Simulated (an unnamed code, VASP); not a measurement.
SiNi in VASP and in the unnamed code

```
Si Ni
1.0
     0.00000    3.39706    5.59850
     5.13841    0.00000    5.59850
     5.13841    3.39706    0.00000
Si Ni
8 8
Direct
  0.25747 0.32837 0.49253
  0.75747 0.82837 0.99253
  0.24253 0.17163 0.00747
  0.74253 0.67163 0.50747
  0.17163 0.74253 0.57837
  0.67163 0.24253 0.07837
  0.32837 0.75747 0.92163
  0.82837 0.25747 0.42163
  0.21508 0.47349 0.03492
  0.71508 0.97349 0.53492
  0.28492 0.02651 0.46508
  0.78492 0.52651 0.96508
  0.02651 0.78492 0.22349
  0.52651 0.28492 0.72349
  0.47349 0.71508 0.27651
  0.97349 0.21508 0.77651
```

Alike in both runs: task single point; functional LDA; k mesh 4 × 4 × 4; occupations methfessel-paxton of order 1, width 0.1 eV; no spin polarisation.

|  | VASP | unnamed code |
| --- | --- | --- |
| version | VASP 6.6.1 | unnamed code |
| potentials or method | VASP PAW LDA potentials, release 64 (Si, Ni) | plane-wave PAW DFT |
| plane-wave cutoff (eV) | 600 | 420 |
| valence electrons in the cell | 112 | 176 |

The unnamed code gave:

* pressure (GPa): -10.5
* traceless stress, the component that is largest in VASP (GPa): -0.11
* rms of the force components (eV/Å): 0.072

**Question.** Estimate VASP's values.

**Answer.** Pressure (GPa): -10.3; traceless stress, the component that is largest in VASP (GPa): -0.24; rms of the force components (eV/Å): 0.068.

The unnamed code warns that its potentials were made for another functional, while VASP's fit it. LDA's correlation is that of Perdew and Zunger in VASP and of Perdew and Wang (1992) in the unnamed code. Atom by atom the forces differ by 0.007 eV/Å (rms over components). VASP's potentials hold 112 valence electrons a cell and the unnamed code's 176, so a difference there can come from the potentials and not from the codes.

Cost of the runs:

|  | VASP | unnamed code |
| --- | --- | --- |
| wall time | not given | 11 s |
| run on | 1 core | 4 threads |
| processor | virtual AMD Turin | Arm Neoverse N1 |
| launch command | `mpirun -np 1 vasp_std > vasp.out` | `dft run input.yaml --threads 4 --pin off --max-ram 9420MiB --backend cpu --events-out ev --progress --plain --runs-dir out` |

Each run was timed once on a host shared with other jobs, which can slow it. A run may also have computed things that aren't shown. The unnamed code was a development build.
